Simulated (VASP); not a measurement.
# Sn3GeO4 (P4mm) in VASP: notebook, part 2 of 2

VASP 6.6.1. The steps go on from the part before.

### Step 4. Single point, PBE (16.35 Å³/atom)

This run uses another cell than the first one, of 16.35 Å³/atom.

Contents of INCAR:

```
SYSTEM = Sn3GeO4
PREC = Accurate
ENCUT = 520
EDIFF = 1E-6
ISMEAR = 0
SIGMA = 0.02
LREAL = .False.
LASPH = .True.
NELM = 100
ALGO = Normal
ISIF = 2
LWAVE = .False.
LCHARG = .False.
GGA = PE
NBANDS = 50
```

Contents of KPOINTS:

```
regular mesh
0
Gamma
  8 8 4
  0 0 0
```

Contents of POSCAR:

```
Sn3GeO4
1.0
    3.7687713531      0.0000000000      0.0000000000
    0.0000000000      3.7687713531      0.0000000000
    0.0000000000      0.0000000000      9.2079255434
Sn Ge O
3 1 4
Direct
    0.5000000000      0.5000000000      0.1334380233
    0.5000000000      0.5000000000      0.6179313189
    0.0000000000      0.0000000000      0.8771782786
    0.0000000000      0.0000000000      0.3844569771
    0.0000000000      0.5000000000      0.0042783199
    0.0000000000      0.5000000000      0.4892188812
    0.5000000000      0.0000000000      0.0042783199
    0.5000000000      0.0000000000      0.4892188812
```

Potentials or basis: VASP PAW PBE potentials, release 64 (Sn_d, Ge_d, O).

The run is started by

```sh
$ cat potpaw_PBE.64/Sn_d/POTCAR potpaw_PBE.64/Ge_d/POTCAR potpaw_PBE.64/O/POTCAR > POTCAR
$ mpirun -np 1 vasp_std > vasp.out
```

OUTCAR:

```text
SYSTEM = Sn3GeO4
   PREC = Accurate
   ENCUT = 520
   EDIFF = 1E-6
   ISMEAR = 0
   LREAL = .False.
   LASPH = .True.
   NELM = 100
   ISIF = 2
   GGA = PE

 ion  position               nearest neighbor table
   1  0.500  0.500  0.133-   5 2.23   7 2.23   7 2.23   5 2.23   3 3.56   3 3.56   3 3.56   3 3.56

   2  0.500  0.500  0.618-   6 2.23   8 2.23   8 2.23   6 2.23   3 3.58   3 3.58   3 3.58   3 3.58

   3  0.000  0.000  0.877-   5 2.22   7 2.22   5 2.22   7 2.22   1 3.56   1 3.56   1 3.56   1 3.56
                             2 3.58   2 3.58   2 3.58   2 3.58
   4  0.000  0.000  0.384-   6 2.12   8 2.12   6 2.12   8 2.12
   5  0.000  0.500  0.004-   3 2.22   3 2.22   1 2.23   1 2.23
   6  0.000  0.500  0.489-   4 2.12   4 2.12   2 2.23   2 2.23
   7  0.500  0.000  0.004-   3 2.22   3 2.22   1 2.23   1 2.23
   8  0.500  0.000  0.489-   4 2.12   4 2.12   2 2.23   2 2.23

  LATTYP: Found a simple tetragonal cell.
 ALAT       =     3.7687713531
 C/A-ratio  =     2.4432168154

  Lattice vectors:

 A1 = (   3.7687713531,   0.0000000000,   0.0000000000)
 A2 = (   0.0000000000,   3.7687713531,   0.0000000000)
[... 195 lines left out ...]
 k-point     1 :       0.0000    0.0000    0.0000
  band No.  band energies     occupation
      1     -18.0910      2.00000
      2     -18.0192      2.00000
      3     -18.0095      2.00000
      4     -18.0095      2.00000
      5     -17.9948      2.00000
      6     -14.9679      2.00000
[... 1261 lines left out ...]
     49      13.3928      0.00000
     50      13.9670      0.00000

 [... further k-points ...]

------------------------ aborting loop because EDIFF is reached ----------------------------------------

  FORCE on cell =-STRESS in cart. coord.  units (eV):
  Direction    XX          YY          ZZ          XY          YZ          ZX
  --------------------------------------------------------------------------------------
  -------------------------------------------------------------------------------------
  Total        2.6819872      2.6819872      2.5888352      0.0000000      0.0000000      0.0000000
  in kB       32.8553350     32.8553350     31.7141887      0.0000000      0.0000000      0.0000000
  external PRESSURE =      32.4749529 kB  Pullay stress =       0.0000000 kB

 VOLUME and BASIS-vectors are now :
 -----------------------------------------------------------------------------
  energy-cutoff  :      520.00
  volume of cell :      130.79
      direct lattice vectors                 reciprocal lattice vectors
     3.768771353  0.000000000  0.000000000     0.265338463  0.000000000  0.000000000
     0.000000000  3.768771353  0.000000000     0.000000000  0.265338463  0.000000000
     0.000000000  0.000000000  9.207925543     0.000000000  0.000000000  0.108602094

 POSITION                                       TOTAL-FORCE (eV/Angst)
 -----------------------------------------------------------------------------------
      1.88439      1.88439      1.22869         0.000000     -0.000000      0.083701
      1.88439      1.88439      5.68987        -0.000000     -0.000000      0.076704
      0.00000      0.00000      8.07699        -0.000000     -0.000000     -0.090354
      0.00000      0.00000      3.54005        -0.000000     -0.000000     -0.063579
      0.00000      1.88439      0.03939        -0.000000      0.000000      0.002666
      0.00000      1.88439      4.50469        -0.000000      0.000000     -0.005903
      1.88439      0.00000      0.03939        -0.000000     -0.000000      0.002666
      1.88439      0.00000      4.50469        -0.000000     -0.000000     -0.005903
 -----------------------------------------------------------------------------------
    total drift:                                0.000000      0.000000      0.000862

  FREE ENERGIE OF THE ION-ELECTRON SYSTEM (eV)
  ---------------------------------------------------
  free  energy   TOTEN  =       -45.4990612575 eV

  energy  without entropy=      -45.4990612575  energy(sigma->0) =      -45.49906126
```

stdout:

```text
POSCAR found type information on POSCAR SnGeO
 POSCAR found :  3 types and       8 ions
 scaLAPACK will be used
 LDA part: xc-table for (Slater+PW92), standard interpolation
 POSCAR, INCAR and KPOINTS ok, starting setup
 FFT: planning ... GRIDC
 FFT: planning ... GRID_SOFT
 FFT: planning ... GRID
 WAVECAR not read
 entering main loop
```

Wall time 2.7 min (1 thread of AMD EPYC 9R45 (Zen 5), shared host); peak memory 0.34 GiB.

Results:

| Property | Result |
| --- | --- |
| Free energy | -45.4991 eV |
| Pressure | 3.2 GPa |
| Largest force | 0.090 eV/Å |
| Band gap on the k mesh | 0.22 eV (least direct gap 1.53 eV) |

Forces on the atoms (eV/Å):
```
Sn   0.000  0.000  0.084
Sn   0.000  0.000  0.077
Sn   0.000  0.000 -0.090
Ge   0.000  0.000 -0.064
O    0.000  0.000  0.003
O    0.000  0.000 -0.006
O    0.000  0.000  0.003
O    0.000  0.000 -0.006
```

Caveat: the cell stands under pressure; spin-orbit coupling is left out, which moves the levels of the heavy elements. A k mesh can miss the band edges.

### Step 5. Single point, PBE (16.89 Å³/atom)

This run uses another cell than the first one, of 16.89 Å³/atom.

Contents of INCAR:

```
PREC = Accurate ; ENCUT = 520
EDIFF = 1E-7 ; ISMEAR = 0
SIGMA = 0.02 ; LREAL = F
LASPH = T ; NELM = 80
ALGO = Normal ; ISIF = 2
LWAVE = F ; LCHARG = F
GGA = PE ; NBANDS = 50
```

Contents of KPOINTS:

```
Automatic mesh
0
Gamma
  8 8 4
```

Contents of POSCAR:

```
Sn3GeO4
1.0
    3.7844881373      0.0000000000      0.0000000000
    0.0000000000      3.7844881373      0.0000000000
    0.0000000000      0.0000000000      9.4326461715
Sn Ge O
3 1 4
Direct
    0.5000000000      0.5000000000      0.1303689492
    0.5000000000      0.5000000000      0.6149762097
    0.0000000000      0.0000000000      0.8800987243
    0.0000000000      0.0000000000      0.3869090052
    0.0000000000      0.5000000000      0.0043548083
    0.0000000000      0.5000000000      0.4894682475
    0.5000000000      0.0000000000      0.0043548083
    0.5000000000      0.0000000000      0.4894682475
```

The run is started by

```sh
$ cat potpaw_PBE.64/Sn_d/POTCAR potpaw_PBE.64/Ge_d/POTCAR potpaw_PBE.64/O/POTCAR > POTCAR
$ mpirun -np 1 vasp_std > vasp.out
```

Wall time 3 min (1 thread of AMD EPYC 9R45 (Zen 5), shared host); peak memory 0.35 GiB.

Results (log left out):

```yaml
Free_energy: -45.5630 eV
Pressure: 2.0 GPa
Largest_force: 0.096 eV/Å
Band_gap_on_the_k_mesh: 0.43 eV (least direct gap 1.57 eV)
```

Forces on the atoms (eV/Å):
```
Sn   0.000  0.000  0.081
Sn   0.000  0.000  0.077
Sn   0.000  0.000 -0.096
Ge   0.000  0.000 -0.057
O    0.000  0.000  0.006
O    0.000  0.000 -0.008
O    0.000  0.000  0.006
O    0.000  0.000 -0.008
```

Stress tensor (GPa, compression positive):
```
1.99 0.00 0.00
0.00 1.99 0.00
0.00 0.00 1.88
```

Levels at points of the mesh, in eV from the valence-band top:
```
           k point  band 36  band 37  band 38  band 39  band 40  band 41  band 42  band 43  band 44  band 45
(0.00, 0.00, 0.00)    -2.93    -2.69    -2.69    -1.74    -0.13     1.68     2.59     3.21     3.21     3.84
(0.50, 0.00, 0.00)    -4.34    -2.40    -2.34    -1.43    -1.32     2.71     3.12     3.25     3.94     5.45
(0.50, 0.50, 0.00)    -2.08    -2.04    -2.03    -1.75    -1.47     0.43     0.43     2.86     2.86     4.47
(0.00, 0.00, 0.50)    -2.93    -2.69    -2.69    -0.93    -0.07     1.50     2.24     3.74     3.74     3.89
(0.50, 0.00, 0.50)    -4.35    -1.93    -1.89    -1.79    -1.69     2.76     3.17     3.23     3.83     5.55
(0.50, 0.50, 0.50)    -2.08    -2.04    -2.03    -2.02    -1.88     1.18     1.18     1.53     1.53     5.17
```

Caveat: spin-orbit coupling is left out, which moves the levels of the heavy elements. A k mesh can miss the band edges.

### Step 6. The runs side by side

| cell | k mesh | smearing | gap on the mesh (eV) | pressure (GPa) | largest force (eV/Å) |
| --- | --- | --- | --- | --- | --- |
| a = 3.811, b = 3.811, c = 9.898 Å, 8 atoms, atomic positions A | 4 × 4 × 2 | gaussian 0.1 eV | 0.93 | 0.2 | 0.08 |
| a = 3.750, b = 3.750, c = 8.992 Å, 8 atoms, atomic positions B | 8 × 8 × 4 | gaussian 0.02 eV | none | 4.8 | 0.09 |
| a = 3.769, b = 3.769, c = 9.208 Å, 8 atoms, atomic positions C | 8 × 8 × 4 | gaussian 0.02 eV | 0.22 | 3.2 | 0.09 |
| a = 3.784, b = 3.784, c = 9.433 Å, 8 atoms, atomic positions D | 8 × 8 × 4 | gaussian 0.02 eV | 0.43 | 2.0 | 0.10 |

Alike in all rows: task single point; level PBE; potentials or basis VASP PAW PBE potentials, release 64 (Sn_d, Ge_d, O); no spin polarisation; cutoff (eV) 520.

Caveats: spin-orbit coupling is left out, which moves the levels of the heavy elements; the cell stands under pressure (at least some runs).

Absolute energies hang on the potentials; compare differences alone.
